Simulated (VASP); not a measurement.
# BAs (F-43m) in VASP: vibrations by perturbation theory with PBE

Aim: the vibrations by perturbation theory of BAs with PBE.

Program: VASP 6.6.1. These are calculated values, not measurements. Logs are shortened: lines on timing, memory, paths and dates and some standing lists are left out, and cuts for length are marked.

## Step 1: The cell of the first run

The structure is cubic, space group F-43m (No. 216). Conventional cell: a = 4.809 Å, b = 4.809 Å, c = 4.809 Å, α = 90.00°, β = 90.00°, γ = 90.00°. Within 2.8 Å of B (site symmetry -43m) lie 4 As at 2.08 Å. Within 2.8 Å of As (site symmetry -43m) lie 4 B at 2.08 Å.

## Step 2: Vibrations by perturbation theory, PBE

The input, INCAR:

```
SYSTEM = BAs
PREC = Accurate ; ENCUT = 500
EDIFF = 1E-8 ; ISMEAR = 0
SIGMA = 0.01 ; LREAL = .False.
LASPH = .True. ; NELM = 120
ALGO = Normal ; ISIF = 2
LWAVE = .False. ; LCHARG = .False.
GGA = PE ; NBANDS = 11
IBRION = 8 ; NSW = 1
GGA_COMPAT = .False.
```

The input, KPOINTS:

```
Automatic mesh
0
Gamma
  8 8 8
  0 0 0
```

The input, POSCAR:

```
BAs
1.0
    0.0000000000      2.4046330714      2.4046330714
    2.4046330714      0.0000000000      2.4046330714
    2.4046330714      2.4046330714      0.0000000000
B As
1 1
Direct
    0.0000000000      0.0000000000      0.0000000000
    0.2500000000      0.2500000000      0.2500000000
```

Potentials or basis: VASP PAW PBE potentials, release 64 (B, As).

Launch:

```
$ cat potpaw_PBE.64/B/POTCAR potpaw_PBE.64/As/POTCAR > POTCAR
$ mpirun -np 1 vasp_std > vasp.out
```

OUTCAR:

```text
SYSTEM = BAs
   PREC = Accurate
   ENCUT = 500
   EDIFF = 1E-8
   ISMEAR = 0
   LREAL = .False.
   LASPH = .True.
   NELM = 120
   ISIF = 2
   GGA = PE
   IBRION = 8
   NSW = 1

 ion  position               nearest neighbor table
   1  0.000  0.000  0.000-   2 2.08   2 2.08   2 2.08   2 2.08
   2  0.250  0.250  0.250-   1 2.08   1 2.08   1 2.08   1 2.08

  LATTYP: Found a face centered cubic cell.
 ALAT       =     4.8092661428

  Lattice vectors:

 A1 = (   0.0000000000,   2.4046330714,   2.4046330714)
 A2 = (   2.4046330714,   0.0000000000,   2.4046330714)
 A3 = (   2.4046330714,   2.4046330714,   0.0000000000)

Analysis of symmetry for initial positions (statically):
=====================================================================
 Subroutine PRICEL returns:
 Original cell was already a primitive cell.

 Routine SETGRP: Setting up the symmetry group for a
 face centered cubic supercell.

 Subroutine GETGRP returns: Found 24 space group operations
 (whereof 24 operations were pure point group operations)
 out of a pool of 48 trial point group operations.

The static configuration has the point symmetry T_d .

Analysis of symmetry for dynamics (positions and initial velocities):
=====================================================================
 Subroutine PRICEL returns:
 Original cell was already a primitive cell.

 Routine SETGRP: Setting up the symmetry group for a
 face centered cubic supercell.

 Subroutine GETGRP returns: Found 24 space group operations
 (whereof 24 operations were pure point group operations)
 out of a pool of 48 trial point group operations.

The dynamic configuration has the point symmetry T_d .

 Subroutine INISYM returns: Found 24 space group operations
 (whereof 24 operations are pure point group operations),
 and found     1 'primitive' translations

----------------------------------------------------------------------------------------

                                     Primitive cell

  volume of cell :      27.8084

  direct lattice vectors                    reciprocal lattice vectors
     0.000000000  2.404633071  2.404633071    -0.207931932  0.207931932  0.207931932
     2.404633071  0.000000000  2.404633071     0.207931932 -0.207931932  0.207931932
     2.404633071  2.404633071  0.000000000     0.207931932  0.207931932 -0.207931932

  length of vectors
     3.400664702  3.400664702  3.400664702     0.360148671  0.360148671  0.360148671

  position of ions in fractional coordinates (direct lattice)
     0.000000000  0.000000000  0.000000000
     0.250000000  0.250000000  0.250000000

  ion indices of the primitive-cell ions
   primitive index   ion index
                 1           1
                 2           2

----------------------------------------------------------------------------------------

 KPOINTS: Automatic mesh

Automatic generation of k-mesh.
 Grid dimensions read from file:
 generate k-points for:    8    8    8

 Generating k-lattice:

  Cartesian coordinates                     Fractional coordinates (reciprocal lattice)
    -0.025991491  0.025991491  0.025991491     0.125000000  0.000000000  0.000000000
     0.025991491 -0.025991491  0.025991491     0.000000000  0.125000000  0.000000000
     0.025991491  0.025991491 -0.025991491     0.000000000  0.000000000  0.125000000

  Length of vectors
     0.045018584  0.045018584  0.045018584

  Shift w.r.t. Gamma in fractional coordinates (k-lattice)
     0.000000000  0.000000000  0.000000000

[... 81 lines left out ...]
 non-spin polarized calculation
 Gauss-broadening in eV      SIGMA  =   0.01
  energy-cutoff  :      500.00
  volume of cell :       27.81
 maximum number of plane-waves:       725
 NGX is ok and might be reduce to    28

--------------------------------------- Ionic step        1  -------------------------------------------

 number of electron       8.0000000 magnetization

 Free energy of the ion-electron system (eV)
  ---------------------------------------------------
  ext. energy  EPLUGINS =         0.00000000
  ---------------------------------------------------
  free energy    TOTEN  =       -11.41098347 eV

  energy without entropy =      -11.41098347  energy(sigma->0) =      -11.41098347

 E-fermi :   6.0459     XC(G=0): -10.4965

 val. band max:        5.9061049196   @ k =   0.0000   0.0000   0.0000
 cond. band min:       7.1144350033   @ k =   0.3750   0.3750   0.0000
 fundamental gap:      1.2083300837
 Fermi energy:         6.0458869843

 k-point     1 :       0.0000    0.0000    0.0000
  band No.  band energies     occupation
      1      -9.3127      2.00000
      2       5.9061      2.00000
      3       5.9061      2.00000
      4       5.9061      2.00000
      5       9.1572      0.00000
      6       9.1572      0.00000
      7       9.1572      0.00000
      8      10.3376      0.00000
      9      15.3920      0.00000
     10      18.7748      0.00000
     11      18.7748      0.00000
[... 309 lines left out ...]
 k-point    24 :      -0.3750    0.2500    0.1250
  band No.  band energies     occupation
      1      -5.9534      2.00000
      2      -2.2582      2.00000
      3       1.4213      2.00000
      4       2.8996      2.00000
      5       9.8338      0.00000
      6      10.6155      0.00000
      7      13.2546      0.00000
      8      14.8079      0.00000
      9      16.1772      0.00000
     10      19.9598      0.00000
     11      21.0051      0.00000

 [... further k-points ...]

------------------------ aborting loop because EDIFF is reached ----------------------------------------

  FORCE on cell =-STRESS in cart. coord.  units (eV):
  Direction    XX          YY          ZZ          XY          YZ          ZX
  --------------------------------------------------------------------------------------
  -------------------------------------------------------------------------------------
  Total        0.1048014      0.1048014      0.1048014     -0.0000000     -0.0000000     -0.0000000
  in kB        6.0381116      6.0381116      6.0381116     -0.0000000     -0.0000000     -0.0000000
  external PRESSURE =       6.0381116 kB  Pullay stress =       0.0000000 kB

 VOLUME and BASIS-vectors are now :
 -----------------------------------------------------------------------------
  energy-cutoff  :      500.00
  volume of cell :       27.81
      direct lattice vectors                 reciprocal lattice vectors
     0.000000000  2.404633071  2.404633071    -0.207931932  0.207931932  0.207931932
     2.404633071  0.000000000  2.404633071     0.207931932 -0.207931932  0.207931932
     2.404633071  2.404633071  0.000000000     0.207931932  0.207931932 -0.207931932

 POSITION                                       TOTAL-FORCE (eV/Angst)
 -----------------------------------------------------------------------------------
      0.00000      0.00000      0.00000        -0.000000     -0.000000     -0.000000
      1.20232      1.20232      1.20232         0.000000      0.000000      0.000000
 -----------------------------------------------------------------------------------
    total drift:                               -0.000000     -0.000000     -0.000000

  FREE ENERGIE OF THE ION-ELECTRON SYSTEM (eV)
  ---------------------------------------------------
  free  energy   TOTEN  =       -11.4109834651 eV

  energy  without entropy=      -11.4109834651  energy(sigma->0) =      -11.41098347

[... ionic steps 2 to 3 ...]

--------------------------------------- Ionic step        4  -------------------------------------------

------------------------ aborting loop because EDIFF is reached ----------------------------------------

[... ionic steps 5 to 6 ...]

--------------------------------------- Ionic step        7  -------------------------------------------

 Free energy of the ion-electron system (eV)
  ---------------------------------------------------
  ---------------------------------------------------
  free energy    TOTEN  =        -0.03674952 eV

  energy without entropy =       -0.03674952

------------------------ aborting loop because EDIFF is reached ----------------------------------------

 INTERNAL STRAIN TENSOR  FOR ION    2  DIRECTION 1   (eV/Angst):
 -----------------------------------------------------------------------------
     0.00667  0.00000  0.00000
     0.00000 -0.00069 -6.34395
     0.00000 -6.34395 -0.00069

 INTERNAL STRAIN TENSOR FOR ION    2 for displacements in x,y,z  (eV/Angst):
          X           Y           Z          XY          YZ          ZX
  --------------------------------------------------------------------------------
  x     0.00000     0.00000     0.00000     0.00000    -6.34395     0.00000
  y     0.00000     0.00000     0.00000     0.00000     0.00000    -6.34395
  z     0.00000     0.00000     0.00000    -6.34395     0.00000     0.00000

 SECOND DERIVATIVES (NOT SYMMETRIZED)
 ------------------------------------
               1X          1Y          1Z          2X          2Y          2Z
  1X   -16.177382    0.000000    0.000000   16.177382    0.000000    0.000000
  1Y     0.000000  -16.177382    0.000000    0.000000   16.177382    0.000000
  1Z     0.000000    0.000000  -16.177382    0.000000    0.000000   16.177382
  2X    16.181057    0.000000    0.000000  -16.181057    0.000000    0.000000
  2Y     0.000000   16.181057    0.000000    0.000000  -16.181057    0.000000
  2Z     0.000000    0.000000   16.181057    0.000000    0.000000  -16.181057

 Eigenvectors and eigenvalues of the dynamical matrix
 ----------------------------------------------------

   1 f  =   20.457260 THz   128.536755 2PiTHz  682.380742 cm-1    84.604391 meV
             X         Y         Z           dx          dy          dz
      0.000000  0.000000  0.000000     0.000000    0.934812    0.000000
      1.202317  1.202317  1.202317     0.000000   -0.355142    0.000000
[... 21 lines left out ...]
   6 f/i=    0.000771 THz     0.004846 2PiTHz    0.025726 cm-1     0.003190 meV
             X         Y         Z           dx          dy          dz
      0.000000  0.000000  0.000000     0.000000    0.000000   -0.355142
      1.202317  1.202317  1.202317     0.000000    0.000000   -0.934812

--------------------------------------------------------------------------------------------------------

 ELASTIC MODULI CONTR FROM IONIC RELAXATION (kBar)
 Direction    XX          YY          ZZ          XY          YZ          ZX
 --------------------------------------------------------------------------------
 XX          -0.0000      0.0000      0.0000      0.0000      0.0000      0.0000
 YY           0.0000     -0.0000      0.0000      0.0000      0.0000      0.0000
 ZZ           0.0000      0.0000     -0.0000      0.0000      0.0000      0.0000
 XY           0.0000      0.0000      0.0000   -151.2070      0.0000      0.0000
 YZ           0.0000      0.0000      0.0000      0.0000   -151.2070      0.0000
 ZX           0.0000      0.0000      0.0000      0.0000      0.0000   -151.2070
 --------------------------------------------------------------------------------
```

It took 2.6 min on 1 thread of Intel Xeon 8481C, shared host; peak memory 0.22 GiB.

What came out:

```
Highest phonon frequency at Γ, LO-TO splitting left out : 682 cm⁻¹
```

Phonon frequencies in cm⁻¹ (negative: imaginary):
```tsv
q point	frequencies
(0.000, 0.000, 0.000)	0 0 0 682 682 682
```
